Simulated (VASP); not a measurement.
# SnSe2 in VASP: single point with LDA

Aim: the single point of SnSe2 with LDA.

Program: VASP 6.6.1. These are calculated values, not measurements. Logs are shortened: lines on timing, memory, paths and dates and some standing lists are left out, and cuts for length are marked.

### Step 1. The cell of the first run

The cell holds a slab with vacuum, 3 atoms: a = 3.795 Å, b = 3.795 Å, c = 12.341 Å, α = 90.00°, β = 90.00°, γ = 120.00°.

### Step 2. Single point, LDA

The input, INCAR:

```
SYSTEM = SnSe2
PREC     = Accurate       ! precision mode
ENCUT    = 500            ! plane-wave cutoff, eV
EDIFF    = 1E-6           ! SCF threshold, eV
ISMEAR   = 0              ! smearing method
SIGMA    = 0.1            ! smearing width, eV
LREAL    = .False.        ! projectors in reciprocal space
LASPH    = .True.         ! aspherical terms in the spheres
NELM     = 120            ! most SCF steps
ALGO     = Normal         ! electronic algorithm
ISIF     = 2              ! what is computed and relaxed
LWAVE    = .False.        ! write WAVECAR
LCHARG   = .True.         ! write CHGCAR
GGA      = CA             ! functional
LELF     = .True.         ! ELF
LVHAR    = .True.       
NBANDS   = 20             ! bands
GGA_COMPAT= .False.
```

The input, KPOINTS:

```
regular mesh
0
Gamma
  15 15 4
  0 0 0
```

The input, POSCAR:

```
SnSe2
1.0
    3.7951340554      0.0000000000      0.0000000000
   -1.8975670277      3.2866825027      0.0000000000
    0.0000000000      0.0000000000     12.3409185817
Sn Se
1 2
Direct
    0.0000000000      0.0000000000      0.0000000000
    0.3333333333      0.6666666667      0.1398200557
    0.3333333333      0.6666666667      0.8601799443
```

Potentials or basis: VASP PAW LDA potentials, release 64 (Sn_d, Se).

Launch:

```sh
cat potpaw_LDA.64/Sn_d/POTCAR potpaw_LDA.64/Se/POTCAR > POTCAR
mpirun -np 1 vasp_std > vasp.out
```

OUTCAR:

```text
SYSTEM = SnSe2
   PREC = Accurate
   ENCUT = 500
   EDIFF = 1E-6
   ISMEAR = 0
   LREAL = .False.
   LASPH = .True.
   NELM = 120
   ISIF = 2
   GGA = CA

 ion  position               nearest neighbor table
   1  0.000  0.000  0.000-   2 2.79   3 2.79   2 2.79   3 2.79   2 2.79   3 2.79
   2  0.333  0.667  0.140-   1 2.79   1 2.79   1 2.79
   3  0.333  0.667  0.860-   1 2.79   1 2.79   1 2.79

  LATTYP: Found a hexagonal cell.
 ALAT       =     3.7951340554
 C/A-ratio  =     3.2517740880

  Lattice vectors:

 A1 = (   3.7951340554,   0.0000000000,   0.0000000000)
 A2 = (  -1.8975670277,   3.2866825027,   0.0000000000)
 A3 = (   0.0000000000,   0.0000000000,  12.3409185817)

Analysis of symmetry for initial positions (statically):
=====================================================================
 Subroutine PRICEL returns:
 Original cell was already a primitive cell.

 Routine SETGRP: Setting up the symmetry group for a
 hexagonal supercell.

 Subroutine GETGRP returns: Found 12 space group operations
 (whereof 12 operations were pure point group operations)
 out of a pool of 24 trial point group operations.

The static configuration has the point symmetry D_3h.

Analysis of symmetry for dynamics (positions and initial velocities):
=====================================================================
 Subroutine PRICEL returns:
 Original cell was already a primitive cell.

 Routine SETGRP: Setting up the symmetry group for a
 hexagonal supercell.

 Subroutine GETGRP returns: Found 12 space group operations
 (whereof 12 operations were pure point group operations)
 out of a pool of 24 trial point group operations.

The dynamic configuration has the point symmetry D_3h.

 Subroutine INISYM returns: Found 12 space group operations
 (whereof 12 operations are pure point group operations),
 and found     1 'primitive' translations

----------------------------------------------------------------------------------------

                                     Primitive cell

  volume of cell :     153.9332

  direct lattice vectors                    reciprocal lattice vectors
     3.795134055  0.000000000  0.000000000     0.263495304  0.152129084  0.000000000
    -1.897567028  3.286682503  0.000000000     0.000000000  0.304258169  0.000000000
     0.000000000  0.000000000 12.340918582     0.000000000  0.000000000  0.081031245

  length of vectors
     3.795134055  3.795134055 12.340918582     0.304258169  0.304258169  0.081031245

  position of ions in fractional coordinates (direct lattice)
     0.000000000  0.000000000  0.000000000
     0.333333333  0.666666667  0.139820056
     0.333333333  0.666666667  0.860179944

  ion indices of the primitive-cell ions
   primitive index   ion index
                 1           1
                 2           2
                 3           3

----------------------------------------------------------------------------------------

 KPOINTS: regular mesh

Automatic generation of k-mesh.
 Grid dimensions read from file:
 generate k-points for:   15   15    4

 Generating k-lattice:

  Cartesian coordinates                     Fractional coordinates (reciprocal lattice)
     0.017566354  0.010141939  0.000000000     0.066666667  0.000000000  0.000000000
     0.000000000  0.020283878  0.000000000     0.000000000  0.066666667  0.000000000
     0.000000000  0.000000000  0.020257811     0.000000000  0.000000000  0.250000000

  Length of vectors
     0.020283878  0.020283878  0.020257811

  Shift w.r.t. Gamma in fractional coordinates (k-lattice)
     0.000000000  0.000000000  0.000000000

 Subroutine IBZKPT returns following result:
 ===========================================

 Found     81 irreducible k-points:

 Following reciprocal coordinates:
            Coordinates               Weight
  0.000000  0.000000  0.000000      1.000000
  0.066667  0.000000  0.000000      6.000000
  0.133333  0.000000  0.000000      6.000000
  0.200000 -0.000000  0.000000      6.000000
  0.266667  0.000000  0.000000      6.000000
  0.333333  0.000000  0.000000      6.000000
[... 16 lines left out ...]
  0.333333  0.200000  0.000000     12.000000
  0.400000  0.200000  0.000000      6.000000
 [... further k-points ...]
   k-points           NKPTS =     81   k-points in BZ     NKDIM =     81   number of bands    NBANDS=     20
   number of dos      NEDOS =    301   number of ions     NIONS =      3
   total plane-waves  NPLWV =  70560
   dimension x,y,z NGX =    28 NGY =   28 NGZ =   90
   dimension x,y,z NGXF=    56 NGYF=   56 NGZF=  180
   ions per type =               1   2
   NGX,Y,Z   is equivalent  to a cutoff of  12.27, 12.27, 12.12 a.u.
   NGXF,Y,Z  is equivalent  to a cutoff of  24.53, 24.53, 24.25 a.u.
 SYSTEM =  SnSe2
   PREC   = accura    normal or accurate (medium, high low for compatibility)
   ISTART =      0    job   : 0-new  1-cont  2-samecut
   ICHARG =      2    charge: 1-file 2-atom 10-const
   ISPIN  =      1    spin polarized calculation?
   LNONCOLLINEAR =      F non collinear calculations
   LSORBIT =      F    spin-orbit coupling
   LASPH  =      T    aspherical Exc in radial PAW
   ENCUT  =  500.0 eV  36.75 Ry    6.06 a.u.   6.92  6.92 22.50*2*pi/ulx,y,z
   NELM   =    120;   NELMIN=  2; NELMDL= -5     # of ELM steps
   EDIFF  = 0.1E-05   stopping-criterion for ELM
   LREAL  =      F    real-space projection
   EDIFFG = 0.1E-04   stopping-criterion for IOM
   NSW    =      0    number of steps for IOM
   IBRION =     -1    ionic relax: 0-MD 1-quasi-New 2-CG
   NFREE  =      0    steps in history (QN), initial steepest desc. (CG)
   ISIF   =      2    stress and relaxation
   ISYM   =      2    0-nonsym 1-usesym 2-fastsym
   POTIM  = 0.5000    time-step for ionic-motion
   TEBEG  =    0.0;   TEEND  =   0.0 temperature during run
   PSTRESS=    0.0 pullay stress
   NELECT =      26.0000    total number of electrons
   NUPDOWN=      -1.0000    fix difference up-down
   EMIN   =  10.00;   EMAX   =-10.00  energy-range for DOS
   EFERMI =   0.00;   METHOD = LEGACY
   ISMEAR =     0;   SIGMA  =   0.10  broadening in eV -4-tet -1-fermi 0-gaus
   EFERMI_NEDOS =   21; number of points for ismear=-14 and -15
   IALGO  =     38    algorithm
   IMIX   =      4    mixing-type and parameters
     AMIX     =   0.40;   BMIX     =  1.00
     AMIX_MAG =   1.60;   BMIX_MAG =  1.00
  volume/ion in A,a.u.               =      51.31       346.26
  Fermi-wavevector in a.u.,A,eV,Ry     =   0.904944  1.710097 11.142139  0.818924
  Thomas-Fermi vector in A             =   2.028452
   LORBIT       =      0    0 simple, 1 ext, 2 COOP (PROOUT), +10 PAW based schemes
   GGA     = CA    functional components
   LHFCALC =     F    Hartree Fock is set to
   AEXX    =    0.0000 exact exchange contribution
   IVDW    =     0    specifies the selected vdW correction
   LEPSILON=     F    determine dielectric tensor
   LRPA    =     F    only Hartree local field effects (RPA)
 non-spin polarized calculation
 Gauss-broadening in eV      SIGMA  =   0.10
  energy-cutoff  :      500.00
  volume of cell :      153.93
 maximum number of plane-waves:      3930
 NGX is ok and might be reduce to    28

 number of electron      25.9999997 magnetization

 Free energy of the ion-electron system (eV)
  ---------------------------------------------------
  ext. energy  EPLUGINS =         0.00000000
  ---------------------------------------------------
  free energy    TOTEN  =       -12.75315192 eV

  energy without entropy =      -12.74810559  energy(sigma->0) =      -12.75062875

 E-fermi :  -0.6765     XC(G=0):  -5.8265

 val. band max:       -0.6915765329   @ k =   0.0667   0.0000   0.2500
 cond. band min:      -0.6558573522   @ k =   0.0000   0.0000   0.5000
 fundamental gap:      0.0357191808
 Fermi energy:        -0.6764644930

 k-point     1 :       0.0000    0.0000    0.0000
  band No.  band energies     occupation
      1     -22.3040      2.00000
      2     -22.3040      2.00000
      3     -22.2257      2.00000
      4     -22.2234      2.00000
      5     -22.2234      2.00000
      6     -14.4360      2.00000
[... 12 lines left out ...]
     19       5.9313      0.00000
     20       6.5418      0.00000

 k-point     2 :       0.0667    0.0000    0.0000
  band No.  band energies     occupation
      1     -22.3046      2.00000
      2     -22.3018      2.00000
      3     -22.2253      2.00000
      4     -22.2245      2.00000
      5     -22.2237      2.00000
      6     -14.3945      2.00000
[... 12 lines left out ...]
     19       5.9539      0.00000
     20       6.5937      0.00000

 k-point     3 :       0.1333    0.0000    0.0000
  band No.  band energies     occupation
      1     -22.3063      2.00000
      2     -22.2956      2.00000
      3     -22.2309      2.00000
      4     -22.2247      2.00000
      5     -22.2210      2.00000
      6     -14.2726      2.00000
[... 12 lines left out ...]
     19       5.9947      0.00000
     20       6.7212      0.00000

 k-point     4 :       0.2000   -0.0000    0.0000
  band No.  band energies     occupation
      1     -22.3092      2.00000
      2     -22.2865      2.00000
      3     -22.2390      2.00000
      4     -22.2262      2.00000
      5     -22.2155      2.00000
      6     -14.0793      2.00000
[... 12 lines left out ...]
     19       6.0545      0.00000
     20       6.8744      0.00000

 k-point     5 :       0.2667    0.0000    0.0000
  band No.  band energies     occupation
      1     -22.3127      2.00000
      2     -22.2760      2.00000
      3     -22.2482      2.00000
      4     -22.2278      2.00000
      5     -22.2091      2.00000
      6     -13.8323      2.00000
[... 12 lines left out ...]
     19       6.2240      0.00000
     20       7.0910      0.00000
[... 353 lines left out ...]
      6     -13.4991      2.00000
[... 12 lines left out ...]
     19       6.5073      0.00000
     20       6.6652      0.00000

 k-point    22 :       0.2667    0.2000    0.0000
  band No.  band energies     occupation
      1     -22.3062      2.00000
      2     -22.2686      2.00000
      3     -22.2606      2.00000
      4     -22.2358      2.00000
      5     -22.1978      2.00000
      6     -13.2706      2.00000
[... 12 lines left out ...]
     19       6.7522      0.00000
     20       6.9666      0.00000

 k-point    23 :       0.3333    0.2000    0.0000
  band No.  band energies     occupation
      1     -22.3052      2.00000
      2     -22.2656      2.00000
      3     -22.2636      2.00000
      4     -22.2379      2.00000
      5     -22.1955      2.00000
      6     -13.0980      2.00000
[... 12 lines left out ...]
     19       6.8814      0.00000
     20       7.5838      0.00000

 k-point    24 :       0.4000    0.2000    0.0000
  band No.  band energies     occupation
      1     -22.3049      2.00000
      2     -22.2647      2.00000
      3     -22.2644      2.00000
      4     -22.2387      2.00000
      5     -22.1948      2.00000
      6     -13.0328      2.00000
[... 12 lines left out ...]
     19       6.9202      0.00000
     20       7.6362      0.00000

 [... further k-points ...]

------------------------ aborting loop because EDIFF is reached ----------------------------------------

  FORCE on cell =-STRESS in cart. coord.  units (eV):
  Direction    XX          YY          ZZ          XY          YZ          ZX
  --------------------------------------------------------------------------------------
  -------------------------------------------------------------------------------------
  Total       -2.0138668     -2.0138668     -1.3949007      0.0000000     -0.0000000      0.0000000
  in kB      -20.9608536    -20.9608536    -14.5184922      0.0000000     -0.0000000      0.0000000
  external PRESSURE =     -18.8133998 kB  Pullay stress =       0.0000000 kB

 VOLUME and BASIS-vectors are now :
 -----------------------------------------------------------------------------
  energy-cutoff  :      500.00
  volume of cell :      153.93
      direct lattice vectors                 reciprocal lattice vectors
     3.795134055  0.000000000  0.000000000     0.263495304  0.152129084  0.000000000
    -1.897567028  3.286682503  0.000000000     0.000000000  0.304258169  0.000000000
     0.000000000  0.000000000 12.340918582     0.000000000  0.000000000  0.081031245

 POSITION                                       TOTAL-FORCE (eV/Angst)
 -----------------------------------------------------------------------------------
      0.00000      0.00000      0.00000         0.000000     -0.000000     -0.000000
     -0.00000      2.19112      1.72551         0.000000     -0.000000     -0.401156
     -0.00000      2.19112     10.61541        -0.000000      0.000000      0.401156
 -----------------------------------------------------------------------------------
    total drift:                               -0.000000      0.000000     -0.000000

  FREE ENERGIE OF THE ION-ELECTRON SYSTEM (eV)
  ---------------------------------------------------
  free  energy   TOTEN  =       -12.7531519204 eV

  energy  without entropy=      -12.7481055881  energy(sigma->0) =      -12.75062875
```

It took 3.6 min on 1 thread of Intel Xeon (Emerald Rapids), shared host; peak memory 0.36 GiB.

What came out:

```yaml
Free_energy: -12.7532 eV
Largest_force: 0.401 eV/Å
Band_gap_on_the_k_mesh: zero (bands 13 and 14 overlap by 0.05 eV)
```

Forces in eV/Å, atoms in the order of the input:
```
Sn   0.000  0.000  0.000
Se   0.000  0.000 -0.401
Se   0.000  0.000  0.401
```

Levels at points of the mesh, in eV from the Fermi level:
```
           k point  band 11  band 12  band 13  band 14  band 15  band 16
(0.00, 0.00, 0.00)    -0.79     0.02     0.02     0.40     3.40     4.00
(0.00, 0.00, 0.50)    -0.79     0.02     0.02     0.41     3.37     4.00
```

Caveat: there is no dipole correction, which matters where the two faces differ; spin-orbit coupling is left out, which moves the levels of the heavy elements.

The gap in the log of VASP goes by the Fermi energy; the results here count the filled bands.